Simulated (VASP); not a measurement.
# ZrN in VASP: further runs

ZrN is run at these levels: PBEsol; tasks: relaxation of cell and atoms, single point.

Program: VASP 6.6.1. These are calculated values, not measurements. Logs are shortened: lines on timing, memory, paths and dates and some standing lists are left out, and cuts for length are marked.

### 1 The cell of the first run

The structure is cubic, space group Fm-3m (No. 225). The conventional cell has a = 4.600 Å, b = 4.600 Å, c = 4.600 Å, α = 90.00°, β = 90.00°, γ = 90.00°. Within 3.0 Å of Zr (site symmetry m-3m) lie 6 N at 2.30 Å. Within 3.0 Å of N (site symmetry m-3m) lie 6 Zr at 2.30 Å.

### 2 Relaxation of cell and atoms, PBEsol

INCAR reads:

```
  ALGO = Normal
  EDIFF = 1E-7
  EDIFFG = -0.02
  ENCUT = 600
  GGA = PS
  GGA_COMPAT = F
  IBRION = 2
  ISIF = 3
  ISMEAR = -1
  LASPH = T
  LCHARG = F
  LREAL = F
  LWAVE = F
  NELM = 120
  NELMIN = 4
  NSW = 100
  PREC = Accurate
  SIGMA = 0.1
```

KPOINTS reads:

```
k-points
0
Gamma
  21 21 21
```

POSCAR reads:

```
ZrN
1.0
    0.0000000000      2.3000000000      2.3000000000
    2.3000000000      0.0000000000      2.3000000000
    2.3000000000      2.3000000000      0.0000000000
Zr N
1 1
Direct
    0.5000000000      0.5000000000      0.5000000000
    0.0000000000      0.0000000000      0.0000000000
```

Potentials or basis: VASP PAW PBE potentials, release 64 (Zr_sv, N).

Run with:

```bash
$ cat potpaw_PBE.64/Zr_sv/POTCAR potpaw_PBE.64/N/POTCAR > POTCAR
$ mpirun -np 1 vasp_std > vasp.out
```

OUTCAR:

```text
EDIFF = 1E-7
   EDIFFG = -0.02
   ENCUT = 600
   GGA = PS
   IBRION = 2
   ISIF = 3
   ISMEAR = -1
   LASPH = T
   LREAL = F
   NELM = 120
   NELMIN = 4
   NSW = 100
   PREC = Accurate

 ion  position               nearest neighbor table
   1  0.500  0.500  0.500-   2 2.30   2 2.30   2 2.30   2 2.30   2 2.30   2 2.30
   2  0.000  0.000  0.000-   1 2.30   1 2.30   1 2.30   1 2.30   1 2.30   1 2.30

  LATTYP: Found a face centered cubic cell.
 ALAT       =     4.6000000000

  Lattice vectors:

 A1 = (   0.0000000000,   2.3000000000,   2.3000000000)
 A2 = (   2.3000000000,   0.0000000000,   2.3000000000)
 A3 = (   2.3000000000,   2.3000000000,   0.0000000000)

Analysis of symmetry for initial positions (statically):
=====================================================================
 Subroutine PRICEL returns:
 Original cell was already a primitive cell.

 Routine SETGRP: Setting up the symmetry group for a
 face centered cubic supercell.

 Subroutine GETGRP returns: Found 48 space group operations
 (whereof 48 operations were pure point group operations)
 out of a pool of 48 trial point group operations.

The static configuration has the point symmetry O_h .

Analysis of symmetry for dynamics (positions and initial velocities):
=====================================================================
 Subroutine PRICEL returns:
 Original cell was already a primitive cell.

 Routine SETGRP: Setting up the symmetry group for a
 face centered cubic supercell.

 Subroutine GETGRP returns: Found 48 space group operations
 (whereof 48 operations were pure point group operations)
 out of a pool of 48 trial point group operations.

The dynamic configuration has the point symmetry O_h .

 Subroutine INISYM returns: Found 48 space group operations
 (whereof 48 operations are pure point group operations),
 and found     1 'primitive' translations

----------------------------------------------------------------------------------------

                                     Primitive cell

  volume of cell :      24.3340

  direct lattice vectors                    reciprocal lattice vectors
     0.000000000  2.300000000  2.300000000    -0.217391304  0.217391304  0.217391304
     2.300000000  0.000000000  2.300000000     0.217391304 -0.217391304  0.217391304
     2.300000000  2.300000000  0.000000000     0.217391304  0.217391304 -0.217391304

  length of vectors
     3.252691193  3.252691193  3.252691193     0.376532784  0.376532784  0.376532784

  position of ions in fractional coordinates (direct lattice)
     0.500000000  0.500000000  0.500000000
     0.000000000  0.000000000  0.000000000

  ion indices of the primitive-cell ions
   primitive index   ion index
                 1           1
                 2           2

----------------------------------------------------------------------------------------

 KPOINTS: k-points

Automatic generation of k-mesh.
 Grid dimensions read from file:
 generate k-points for:   21   21   21

 Generating k-lattice:

  Cartesian coordinates                     Fractional coordinates (reciprocal lattice)
    -0.010351967  0.010351967  0.010351967     0.047619048  0.000000000  0.000000000
     0.010351967 -0.010351967  0.010351967     0.000000000  0.047619048  0.000000000
     0.010351967  0.010351967 -0.010351967     0.000000000  0.000000000  0.047619048

  Length of vectors
     0.017930133  0.017930133  0.017930133

  Shift w.r.t. Gamma in fractional coordinates (k-lattice)
     0.000000000  0.000000000  0.000000000

 Subroutine IBZKPT returns following result:
 ===========================================

 Found    286 irreducible k-points:

 Following reciprocal coordinates:
            Coordinates               Weight
  0.000000  0.000000  0.000000      1.000000
  0.047619  0.000000  0.000000      8.000000
  0.095238  0.000000  0.000000      8.000000
  0.142857  0.000000  0.000000      8.000000
  0.190476  0.000000  0.000000      8.000000
  0.238095  0.000000  0.000000      8.000000
[... 16 lines left out ...]
 -0.428571  0.047619  0.000000     24.000000
 -0.380952  0.047619  0.000000     24.000000
 [... further k-points ...]
   k-points           NKPTS =    286   k-points in BZ     NKDIM =    286   number of bands    NBANDS=     12
   number of dos      NEDOS =    301   number of ions     NIONS =      2
   total plane-waves  NPLWV =  21952
   dimension x,y,z NGX =    28 NGY =   28 NGZ =   28
   dimension x,y,z NGXF=    56 NGYF=   56 NGZF=   56
   ions per type =               1   1
   NGX,Y,Z   is equivalent  to a cutoff of  14.31, 14.31, 14.31 a.u.
   NGXF,Y,Z  is equivalent  to a cutoff of  28.62, 28.62, 28.62 a.u.
 SYSTEM =  unknown system
   PREC   = accura    normal or accurate (medium, high low for compatibility)
   ISTART =      0    job   : 0-new  1-cont  2-samecut
   ICHARG =      2    charge: 1-file 2-atom 10-const
   ISPIN  =      1    spin polarized calculation?
   LNONCOLLINEAR =      F non collinear calculations
   LSORBIT =      F    spin-orbit coupling
   LASPH  =      T    aspherical Exc in radial PAW
   ENCUT  =  600.0 eV  44.10 Ry    6.64 a.u.   6.50  6.50  6.50*2*pi/ulx,y,z
   NELM   =    120;   NELMIN=  4; NELMDL= -5     # of ELM steps
   EDIFF  = 0.1E-06   stopping-criterion for ELM
   LREAL  =      F    real-space projection
   EDIFFG = -.2E-01   stopping-criterion for IOM
   NSW    =    100    number of steps for IOM
   IBRION =      2    ionic relax: 0-MD 1-quasi-New 2-CG
   NFREE  =      1    steps in history (QN), initial steepest desc. (CG)
   ISIF   =      3    stress and relaxation
   ISYM   =      2    0-nonsym 1-usesym 2-fastsym
   POTIM  = 0.5000    time-step for ionic-motion
   TEBEG  =    0.0;   TEEND  =   0.0 temperature during run
   PSTRESS=    0.0 pullay stress
   NELECT =      17.0000    total number of electrons
   NUPDOWN=      -1.0000    fix difference up-down
   EMIN   =  10.00;   EMAX   =-10.00  energy-range for DOS
   EFERMI =   0.00;   METHOD = LEGACY
   ISMEAR =    -1;   SIGMA  =   0.10  broadening in eV -4-tet -1-fermi 0-gaus
   EFERMI_NEDOS =   21; number of points for ismear=-14 and -15
   IALGO  =     38    algorithm
   IMIX   =      4    mixing-type and parameters
     AMIX     =   0.40;   BMIX     =  1.00
     AMIX_MAG =   1.60;   BMIX_MAG =  1.00
  volume/ion in A,a.u.               =      12.17        82.11
  Fermi-wavevector in a.u.,A,eV,Ry     =   1.452624  2.745062 28.709889  2.110117
  Thomas-Fermi vector in A             =   2.569985
   LORBIT       =      0    0 simple, 1 ext, 2 COOP (PROOUT), +10 PAW based schemes
   GGA     = PS    functional components
   LHFCALC =     F    Hartree Fock is set to
   AEXX    =    0.0000 exact exchange contribution
   IVDW    =     0    specifies the selected vdW correction
   LEPSILON=     F    determine dielectric tensor
   LRPA    =     F    only Hartree local field effects (RPA)
 conjugate gradient relaxation of ions
 non-spin polarized calculation
  energy-cutoff  :      600.00
  volume of cell :       24.33
 maximum number of plane-waves:       869
 NGX is ok and might be reduce to    28

--------------------------------------- Ionic step        1  -------------------------------------------

 number of electron      17.0000000 magnetization

 Free energy of the ion-electron system (eV)
  ---------------------------------------------------
  ext. energy  EPLUGINS =         0.00000000
  ---------------------------------------------------
  free energy    TOTEN  =       -21.54793092 eV

  energy without entropy =      -21.52528237  energy(sigma->0) =      -21.53660664

------------------------ aborting loop because EDIFF is reached ----------------------------------------

  FORCE on cell =-STRESS in cart. coord.  units (eV):
  Direction    XX          YY          ZZ          XY          YZ          ZX
  --------------------------------------------------------------------------------------
  -------------------------------------------------------------------------------------
  Total       -1.1487578     -1.1487578     -1.1487578     -0.0000000      0.0000000      0.0000000
  in kB      -75.6354789    -75.6354789    -75.6354789     -0.0000000      0.0000000      0.0000000
  external PRESSURE =     -75.6354789 kB  Pullay stress =       0.0000000 kB

 VOLUME and BASIS-vectors are now :
 -----------------------------------------------------------------------------
  energy-cutoff  :      600.00
  volume of cell :       24.33
      direct lattice vectors                 reciprocal lattice vectors
     0.000000000  2.300000000  2.300000000    -0.217391304  0.217391304  0.217391304
     2.300000000  0.000000000  2.300000000     0.217391304 -0.217391304  0.217391304
     2.300000000  2.300000000  0.000000000     0.217391304  0.217391304 -0.217391304
[... 37 lines left out ...]
 POSITION                                       TOTAL-FORCE (eV/Angst)
 -----------------------------------------------------------------------------------
      2.23627      2.23627      2.23627        -0.000000      0.000000      0.000000
      2.23627      2.23627      0.00000         0.000000     -0.000000     -0.000000
 -----------------------------------------------------------------------------------
    total drift:                                0.000000      0.000000      0.000000

  FREE ENERGIE OF THE ION-ELECTRON SYSTEM (eV)
  ---------------------------------------------------
  free  energy   TOTEN  =       -21.5046063962 eV

  energy  without entropy=      -21.4838807515  energy(sigma->0) =      -21.49424357

--------------------------------------- Ionic step        3  -------------------------------------------

 number of electron      17.0000000 magnetization

 Free energy of the ion-electron system (eV)
  ---------------------------------------------------
  ext. energy  EPLUGINS =         0.00000000
  ---------------------------------------------------
  free energy    TOTEN  =       -21.56540364 eV

  energy without entropy =      -21.54346906  energy(sigma->0) =      -21.55443635

 E-fermi :  12.0714     XC(G=0): -12.7831

 val. band max:       12.0602256896   @ k =   0.2857   0.0952   0.0476
 cond. band min:      12.0733006667   @ k =  -0.4286   0.3333   0.1429
 fundamental gap:      0.0130749771
 Fermi energy:        12.0714127511

 k-point     1 :       0.0000    0.0000    0.0000
  band No.  band energies     occupation
      1     -37.3207      2.00000
      2     -14.9494      2.00000
      3     -14.9494      2.00000
      4     -14.9494      2.00000
      5      -4.2145      2.00000
      6       9.4141      2.00000
      7       9.4141      2.00000
      8       9.4141      2.00000
      9      11.6470      1.97170
     10      11.6470      1.97170
     11      11.6470      1.97170
     12      13.6915      0.00000

 k-point     2 :       0.0476    0.0000    0.0000
  band No.  band energies     occupation
      1     -37.3173      2.00000
      2     -14.9812      2.00000
      3     -14.9516      2.00000
      4     -14.9516      2.00000
      5      -4.1646      2.00000
      6       9.1994      2.00000
      7       9.2660      2.00000
      8       9.2660      2.00000
      9      11.7224      1.94081
     10      11.7224      1.94081
     11      11.7282      1.93741
     12      13.8735      0.00000
[... 316 lines left out ...]
 k-point    24 :      -0.3810    0.0476    0.0000
  band No.  band energies     occupation
      1     -37.1780      2.00000
      2     -16.0906      2.00000
      3     -15.0700      2.00000
      4     -15.0336      2.00000
      5      -2.1636      2.00000
      6       4.7341      2.00000
      7       6.4372      2.00000
      8       6.5968      2.00000
      9      14.0516      0.00000
     10      14.5507      0.00000
     11      15.1042      0.00000
     12      17.6908      0.00000

 [... further k-points ...]

------------------------ aborting loop because EDIFF is reached ----------------------------------------

  FORCE on cell =-STRESS in cart. coord.  units (eV):
  Direction    XX          YY          ZZ          XY          YZ          ZX
  --------------------------------------------------------------------------------------
  -------------------------------------------------------------------------------------
  Total       -0.0198999     -0.0198999     -0.0198999      0.0000000      0.0000000      0.0000000
  in kB       -1.3495434     -1.3495434     -1.3495434      0.0000000      0.0000000      0.0000000
  external PRESSURE =      -1.3495434 kB  Pullay stress =       0.0000000 kB

 VOLUME and BASIS-vectors are now :
 -----------------------------------------------------------------------------
  energy-cutoff  :      600.00
  volume of cell :       23.63
      direct lattice vectors                 reciprocal lattice vectors
    -0.000000000  2.277448514  2.277448514    -0.219543931  0.219543931  0.219543931
     2.277448514 -0.000000000  2.277448514     0.219543931 -0.219543931  0.219543931
     2.277448514  2.277448514  0.000000000     0.219543931  0.219543931 -0.219543931

 POSITION                                       TOTAL-FORCE (eV/Angst)
 -----------------------------------------------------------------------------------
      2.27745      2.27745      2.27745         0.000000     -0.000000     -0.000000
      0.00000      0.00000      0.00000        -0.000000      0.000000      0.000000
 -----------------------------------------------------------------------------------
    total drift:                                0.000000      0.000000      0.000000

  FREE ENERGIE OF THE ION-ELECTRON SYSTEM (eV)
  ---------------------------------------------------
  free  energy   TOTEN  =       -21.5654036445 eV

  energy  without entropy=      -21.5434690572  energy(sigma->0) =      -21.55443635

 reached required accuracy - stopping structural energy minimisation
```

Run time: 8 min. Hardware: 1 thread of Oxide Virtual Turin-like, shared host; peak memory 0.23 GiB.

What came out:

* Free energy: -21.5654 eV
* Relaxed volume: 11.81 Å³/atom
* Relaxed cell: a = 3.221 Å, b = 3.221 Å, c = 3.221 Å, α = 60.00°, β = 60.00°, γ = 60.00°
* Space group after relaxing (to 0.1 Å): Fm-3m (No. 225)
* Energy gained by relaxing: 8.7 meV/atom
* Ionic steps: 3
* Pressure after relaxing: -0.1 GPa
* Band gap on the k mesh: zero (an odd number of electrons rules out a gap without spin polarisation)

The path:
| step | energy change (eV) | largest force (eV/Å) | pressure (GPa) | volume (Å³) |
| --- | --- | --- | --- | --- |
| 1 | 0.0000 | 0.0000 | -7.56 | 24.33 |
| 2 | 0.0433 | 0.0000 | 16.41 | 22.37 |
| 3 | -0.0175 | 0.0000 | -0.13 | 23.63 |

Final structure:
```cif
data_structure
_symmetry_space_group_name_H-M 'P 1'
_symmetry_Int_Tables_number 1
_cell_length_a 3.2208
_cell_length_b 3.2208
_cell_length_c 3.2208
_cell_angle_alpha 60.000
_cell_angle_beta 60.000
_cell_angle_gamma 60.000
_cell_volume 23.63
loop_
_atom_site_label
_atom_site_type_symbol
_atom_site_fract_x
_atom_site_fract_y
_atom_site_fract_z
_atom_site_occupancy
Zr1 Zr 0.50000 0.50000 0.50000 1
N1 N 0.00000 0.00000 0.00000 1
```

Levels at points of the mesh, in eV from the Fermi level:
| k point | band 7 | band 8 | band 9 | band 10 | band 11 | band 12 |
| --- | --- | --- | --- | --- | --- | --- |
| (0.00, 0.00, 0.00) | -2.66 | -2.66 | -0.42 | -0.42 | -0.42 | 1.62 |

Caveat: the PAW data sets were made with another functional, which shifts forces and pressure a little; an odd number of electrons without spin polarisation forces a metal; a magnetic or distorted state may lie lower.

### 3 Single point, PBEsol

This run uses another cell than the first one, of 11.79 Å³/atom.

INCAR reads:

```
SYSTEM = ZrN
ALGO     = Normal         ! electronic algorithm
EDIFF    = 1E-6           ! SCF threshold, eV
ENCUT    = 600            ! plane-wave cutoff, eV
GGA      = PS             ! functional
GGA_COMPAT= .FALSE.      
ISIF     = 2              ! what is computed and relaxed
ISMEAR   = -1             ! smearing method
ISYM     = 0            
LASPH    = .TRUE.         ! aspherical terms in the spheres
LCHARG   = .FALSE.        ! write CHGCAR
LREAL    = .FALSE.        ! projectors in reciprocal space
LWAVE    = .FALSE.        ! write WAVECAR
NBANDS   = 16             ! bands
NELM     = 120            ! most SCF steps
PREC     = Accurate       ! precision mode
SIGMA    = 0.1            ! smearing width, eV
```

KPOINTS reads:

```
Automatic mesh
0
Gamma
  14 14 14
  0.5 0.5 0.5
```

POSCAR reads:

```
ZrN
1.0
   -0.0003173732      2.2761502278      2.2761502278
    2.2761502278     -0.0003173732      2.2761502278
    2.2761502278      2.2761502278     -0.0003173732
Zr N
1 1
Direct
    0.5000000000      0.5000000000      0.5000000000
    0.0000000000      0.0000000000      0.0000000000
```

Potentials or basis: VASP PAW PBE potentials, release 64 (Zr_sv, N).

Run with:

```bash
$ cat potpaw_PBE.64/Zr_sv/POTCAR potpaw_PBE.64/N/POTCAR > POTCAR
$ mpirun -np 1 vasp_std > vasp.out
```

It took 17 min on 1 thread of Oxide Virtual Turin-like, shared host; peak memory 0.65 GiB.

The run converged. Its results:

* Free energy: -21.5640 eV
* Pressure: 0.3 GPa
* Band gap on the k mesh: zero (an odd number of electrons rules out a gap without spin polarisation)

Levels at points of the mesh, in eV from the Fermi level:
| k point | band 6 | band 7 | band 8 | band 9 | band 10 | band 11 |
| --- | --- | --- | --- | --- | --- | --- |
| (0.04, 0.04, 0.04) | -2.79 | -2.75 | -2.75 | -0.39 | -0.39 | -0.38 |

Caveat: the PAW data sets were made with another functional, which shifts forces and pressure a little; an odd number of electrons without spin polarisation forces a metal; a magnetic or distorted state may lie lower.
